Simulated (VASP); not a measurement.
# SiC3 (I4/mmm) in VASP: single point with PBE

Aim: the single point of SiC3 with PBE.

All numbers are computed with VASP 6.6.1; they aren't measurements. Logs are shortened: lines on timing, memory, paths and dates and some standing lists are left out, and cuts for length are marked.

**1. The cell of the first run**

Symmetry: I4/mmm, No. 139, tetragonal system. The conventional cell has a = 3.671 Å, b = 3.671 Å, c = 7.651 Å, α = 90.00°, β = 90.00°, γ = 90.00°. Si (site symmetry 4/mmm) has 4 C at 1.84 Å within 2.4 Å. Within 2.4 Å of C (site symmetry 4/mmm) lie 4 C at 1.84 Å. Within 2.4 Å of C (site symmetry mmm) lie 2 Si at 1.84 Å and 2 C at 1.84 Å.

The cell was generated, and may not be a known phase.

**2. Single point, PBE**

INCAR reads:

```
SYSTEM = SiC3
ALGO = Normal
EDIFF = 1E-6
ENCUT = 600
GGA = PE
GGA_COMPAT = .FALSE.
ISIF = 2
ISMEAR = 0
LASPH = .TRUE.
LCHARG = .TRUE.
LELF = .TRUE.
LREAL = .FALSE.
LVHAR = .TRUE.
LWAVE = .FALSE.
NBANDS = 16
NELM = 120
PREC = Accurate
SIGMA = 0.2
```

KPOINTS reads:

```
k-points
0
G
  7 7 7
  0 0 0
```

POSCAR reads:

```
SiC3
1.0
   -1.8355968794      1.8355968794      3.8253272167
    1.8355968794     -1.8355968794      3.8253272167
    1.8355968794      1.8355968794     -3.8253272167
Si C
1 3
Direct
    0.0000000000      0.0000000000      0.0000000000
    0.5000000000      0.5000000000      0.0000000000
    0.5000000000      0.0000000000      0.5000000000
    0.0000000000      0.5000000000      0.5000000000
```

Potentials or basis: VASP PAW PBE potentials, release 64 (Si, C).

The run is started by

```bash
$ cat potpaw_PBE.64/Si/POTCAR potpaw_PBE.64/C/POTCAR > POTCAR
$ mpirun -np 1 vasp_std > vasp.out
```

OUTCAR:

```text
SYSTEM = SiC3
   EDIFF = 1E-6
   ENCUT = 600
   GGA = PE
   ISIF = 2
   ISMEAR = 0
   LASPH = .TRUE.
   LREAL = .FALSE.
   NELM = 120
   PREC = Accurate

 ion  position               nearest neighbor table
   1  0.000  0.000  0.000-   3 1.84   4 1.84   4 1.84   3 1.84   2 2.60   2 2.60   2 2.60   2 2.60

   2  0.500  0.500  0.000-   3 1.84   4 1.84   3 1.84   4 1.84   1 2.60   1 2.60   1 2.60   1 2.60

   3  0.500  0.000  0.500-   1 1.84   2 1.84   2 1.84   1 1.84
   4  0.000  0.500  0.500-   1 1.84   2 1.84   1 1.84   2 1.84

  LATTYP: Found a body centered tetragonal cell.
 ALAT       =     3.6711937588
 C/A-ratio  =     2.0839691218

  Lattice vectors:

 A1 = (  -1.8355968794,   1.8355968794,   3.8253272167)
 A2 = (   1.8355968794,  -1.8355968794,   3.8253272167)
 A3 = (   1.8355968794,   1.8355968794,  -3.8253272167)

Analysis of symmetry for initial positions (statically):
=====================================================================
 Subroutine PRICEL returns:
 Original cell was already a primitive cell.

 Routine SETGRP: Setting up the symmetry group for a
 body centered tetragonal supercell.

 Subroutine GETGRP returns: Found 16 space group operations
 (whereof 16 operations were pure point group operations)
 out of a pool of 16 trial point group operations.

The static configuration has the point symmetry D_4h.

Analysis of symmetry for dynamics (positions and initial velocities):
=====================================================================
 Subroutine PRICEL returns:
 Original cell was already a primitive cell.

 Routine SETGRP: Setting up the symmetry group for a
 body centered tetragonal supercell.

 Subroutine GETGRP returns: Found 16 space group operations
 (whereof 16 operations were pure point group operations)
 out of a pool of 16 trial point group operations.

The dynamic configuration has the point symmetry D_4h.

 Subroutine INISYM returns: Found 16 space group operations
 (whereof 16 operations are pure point group operations),
 and found     1 'primitive' translations

----------------------------------------------------------------------------------------

                                     Primitive cell

  volume of cell :      51.5565

  direct lattice vectors                    reciprocal lattice vectors
    -1.835596879  1.835596879  3.825327217     0.000000000  0.272390962  0.130707773
     1.835596879 -1.835596879  3.825327217     0.272390962  0.000000000  0.130707773
     1.835596879  1.835596879 -3.825327217     0.272390962  0.272390962  0.000000000

  length of vectors
     4.622981735  4.622981735  4.622981735     0.302128049  0.302128049  0.385218993

  position of ions in fractional coordinates (direct lattice)
     0.000000000  0.000000000  0.000000000
     0.500000000  0.500000000  0.000000000
     0.500000000  0.000000000  0.500000000
     0.000000000  0.500000000  0.500000000

  ion indices of the primitive-cell ions
   primitive index   ion index
                 1           1
                 2           2
                 3           3
                 4           4

----------------------------------------------------------------------------------------

 KPOINTS: k-points

Automatic generation of k-mesh.
 Grid dimensions read from file:
 generate k-points for:    7    7    7

 Generating k-lattice:

  Cartesian coordinates                     Fractional coordinates (reciprocal lattice)
     0.000000000  0.038912995  0.018672539     0.142857143  0.000000000  0.000000000
     0.038912995  0.000000000  0.018672539     0.000000000  0.142857143  0.000000000
     0.038912995  0.038912995  0.000000000     0.000000000  0.000000000  0.142857143

  Length of vectors
     0.043161150  0.043161150  0.055031285

  Shift w.r.t. Gamma in fractional coordinates (k-lattice)
     0.000000000  0.000000000  0.000000000

 Subroutine IBZKPT returns following result:
 ===========================================

 Found     40 irreducible k-points:

 Following reciprocal coordinates:
            Coordinates               Weight
  0.000000  0.000000  0.000000      1.000000
  0.142857  0.000000 -0.000000      8.000000
  0.285714  0.000000 -0.000000      8.000000
  0.428571  0.000000 -0.000000      8.000000
  0.142857  0.142857 -0.000000      8.000000
  0.285714  0.142857 -0.000000     16.000000
[... 16 lines left out ...]
 -0.142857  0.285714  0.142857      8.000000
 -0.428571  0.428571  0.142857      8.000000
 [... further k-points ...]
   k-points           NKPTS =     40   k-points in BZ     NKDIM =     40   number of bands    NBANDS=     16
   number of dos      NEDOS =    301   number of ions     NIONS =      4
   total plane-waves  NPLWV =  64000
   dimension x,y,z NGX =    40 NGY =   40 NGZ =   40
   dimension x,y,z NGXF=    80 NGYF=   80 NGZF=   80
   ions per type =               1   3
   NGX,Y,Z   is equivalent  to a cutoff of  14.38, 14.38, 14.38 a.u.
   NGXF,Y,Z  is equivalent  to a cutoff of  28.77, 28.77, 28.77 a.u.
 SYSTEM =  SiC3
   PREC   = accura    normal or accurate (medium, high low for compatibility)
   ISTART =      0    job   : 0-new  1-cont  2-samecut
   ICHARG =      2    charge: 1-file 2-atom 10-const
   ISPIN  =      1    spin polarized calculation?
   LNONCOLLINEAR =      F non collinear calculations
   LSORBIT =      F    spin-orbit coupling
   LASPH  =      T    aspherical Exc in radial PAW
   ENCUT  =  600.0 eV  44.10 Ry    6.64 a.u.   9.23  9.23  9.23*2*pi/ulx,y,z
   NELM   =    120;   NELMIN=  2; NELMDL= -5     # of ELM steps
   EDIFF  = 0.1E-05   stopping-criterion for ELM
   LREAL  =      F    real-space projection
   EDIFFG = 0.1E-04   stopping-criterion for IOM
   NSW    =      0    number of steps for IOM
   IBRION =     -1    ionic relax: 0-MD 1-quasi-New 2-CG
   NFREE  =      0    steps in history (QN), initial steepest desc. (CG)
   ISIF   =      2    stress and relaxation
   ISYM   =      2    0-nonsym 1-usesym 2-fastsym
   POTIM  = 0.5000    time-step for ionic-motion
   TEBEG  =    0.0;   TEEND  =   0.0 temperature during run
   PSTRESS=    0.0 pullay stress
   NELECT =      16.0000    total number of electrons
   NUPDOWN=      -1.0000    fix difference up-down
   EMIN   =  10.00;   EMAX   =-10.00  energy-range for DOS
   EFERMI =   0.00;   METHOD = LEGACY
   ISMEAR =     0;   SIGMA  =   0.20  broadening in eV -4-tet -1-fermi 0-gaus
   EFERMI_NEDOS =   21; number of points for ismear=-14 and -15
   IALGO  =     38    algorithm
   IMIX   =      4    mixing-type and parameters
     AMIX     =   0.40;   BMIX     =  1.00
     AMIX_MAG =   1.60;   BMIX_MAG =  1.00
  volume/ion in A,a.u.               =      12.89        86.98
  Fermi-wavevector in a.u.,A,eV,Ry     =   1.108376  2.094527 16.714720  1.228497
  Thomas-Fermi vector in A             =   2.244902
   LORBIT       =      0    0 simple, 1 ext, 2 COOP (PROOUT), +10 PAW based schemes
   GGA     = PE    functional components
   LHFCALC =     F    Hartree Fock is set to
   AEXX    =    0.0000 exact exchange contribution
   IVDW    =     0    specifies the selected vdW correction
   LEPSILON=     F    determine dielectric tensor
   LRPA    =     F    only Hartree local field effects (RPA)
 non-spin polarized calculation
 Gauss-broadening in eV      SIGMA  =   0.20
  energy-cutoff  :      600.00
  volume of cell :       51.56
 maximum number of plane-waves:      1751
 NGX is ok and might be reduce to    40

 number of electron      16.0000000 magnetization

 Free energy of the ion-electron system (eV)
  ---------------------------------------------------
  ext. energy  EPLUGINS =         0.00000000
  ---------------------------------------------------
  free energy    TOTEN  =       -24.15633720 eV

  energy without entropy =      -24.11685898  energy(sigma->0) =      -24.13659809

 E-fermi :   3.5209     XC(G=0):  -9.4778

 val. band max:        3.5075081588   @ k =  -0.4286  -0.4286   0.1429
 cond. band min:       3.5327571014   @ k =   0.2857   0.2857   0.0000
 fundamental gap:      0.0252489426
 Fermi energy:         3.5208535990

 k-point     1 :       0.0000    0.0000    0.0000
  band No.  band energies     occupation
      1     -12.3281      2.00000
      2      -4.1006      2.00000
      3      -3.6978      2.00000
      4      -3.6978      2.00000
      5      -1.4133      2.00000
      6      -0.5445      2.00000
[... 8 lines left out ...]
     15      12.1348      0.00000
     16      12.9348      0.00000

 k-point     2 :       0.1429    0.0000   -0.0000
  band No.  band energies     occupation
      1     -12.1362      2.00000
      2      -5.7619      2.00000
      3      -3.5263      2.00000
      4      -2.9140      2.00000
      5      -0.4678      2.00000
      6      -0.1978      2.00000
[... 8 lines left out ...]
     15      13.4770      0.00000
     16      13.7956      0.00000

 k-point     3 :       0.2857    0.0000   -0.0000
  band No.  band energies     occupation
      1     -11.5686      2.00000
      2      -7.6148      2.00000
      3      -3.0247      2.00000
      4      -2.4195      2.00000
      5      -0.1646      2.00000
      6       0.4397      2.00000
[... 8 lines left out ...]
     15      12.8067      0.00000
     16      15.3219      0.00000

 k-point     4 :       0.4286    0.0000   -0.0000
  band No.  band energies     occupation
      1     -10.6817      2.00000
      2      -9.1687      2.00000
      3      -2.2869      2.00000
      4      -1.9164      2.00000
      5      -0.7466      2.00000
      6      -0.2579      2.00000
[... 8 lines left out ...]
     15      13.9400      0.00000
     16      14.5117      0.00000
[... 324 lines left out ...]
 k-point    22 :      -0.2857    0.2857    0.1429
  band No.  band energies     occupation
      1     -10.5582      2.00000
      2      -8.9456      2.00000
      3      -4.2507      2.00000
      4      -2.5341      2.00000
      5       0.3610      2.00000
      6       0.9321      2.00000
[... 8 lines left out ...]
     15      14.4503      0.00000
     16      14.7564      0.00000

 k-point    23 :      -0.1429    0.2857    0.1429
  band No.  band energies     occupation
      1     -10.7299      2.00000
      2      -9.1216      2.00000
      3      -2.2664      2.00000
      4      -1.8923      2.00000
      5      -0.7640      2.00000
      6      -0.2639      2.00000
[... 8 lines left out ...]
     15      13.5170      0.00000
     16      15.6607      0.00000

 k-point    24 :      -0.4286    0.4286    0.1429
  band No.  band energies     occupation
      1      -9.8910      2.00000
      2      -8.5914      2.00000
      3      -6.1961      2.00000
      4      -4.2304      2.00000
      5       0.4017      2.00000
      6       2.6838      2.00000
[... 8 lines left out ...]
     15      13.4590      0.00000
     16      15.1949      0.00000

 [... further k-points ...]

------------------------ aborting loop because EDIFF is reached ----------------------------------------

  FORCE on cell =-STRESS in cart. coord.  units (eV):
  Direction    XX          YY          ZZ          XY          YZ          ZX
  --------------------------------------------------------------------------------------
  -------------------------------------------------------------------------------------
  Total        0.1466418      0.1466418     -0.1951572      0.0000000     -0.0000000      0.0000000
  in kB        4.5570641      4.5570641     -6.0647355      0.0000000     -0.0000000      0.0000000
  external PRESSURE =       1.0164642 kB  Pullay stress =       0.0000000 kB

 VOLUME and BASIS-vectors are now :
 -----------------------------------------------------------------------------
  energy-cutoff  :      600.00
  volume of cell :       51.56
      direct lattice vectors                 reciprocal lattice vectors
    -1.835596879  1.835596879  3.825327217     0.000000000  0.272390962  0.130707773
     1.835596879 -1.835596879  3.825327217     0.272390962  0.000000000  0.130707773
     1.835596879  1.835596879 -3.825327217     0.272390962  0.272390962  0.000000000

 POSITION                                       TOTAL-FORCE (eV/Angst)
 -----------------------------------------------------------------------------------
      0.00000      0.00000      0.00000        -0.000000      0.000000      0.000000
      0.00000      0.00000      3.82533        -0.000000     -0.000000      0.000000
      0.00000      1.83560      0.00000        -0.000000      0.000000     -0.000000
      1.83560      0.00000      0.00000         0.000000     -0.000000      0.000000
 -----------------------------------------------------------------------------------
    total drift:                               -0.000000     -0.000000      0.000000

  FREE ENERGIE OF THE ION-ELECTRON SYSTEM (eV)
  ---------------------------------------------------
  free  energy   TOTEN  =       -24.1563372031 eV

  energy  without entropy=      -24.1168589751  energy(sigma->0) =      -24.13659809
```

It used 74 s of CPU time on 1 thread of Intel(R) Xeon(R) Processor (Emerald Rapids) (shared host).

Results:

- Free energy: -24.1563 eV
- Pressure: 0.1 GPa
- Band gap on the k mesh: zero (bands 8 and 9 overlap by 1.17 eV)

The gap in the log of VASP goes by the Fermi energy; the results here count the filled bands.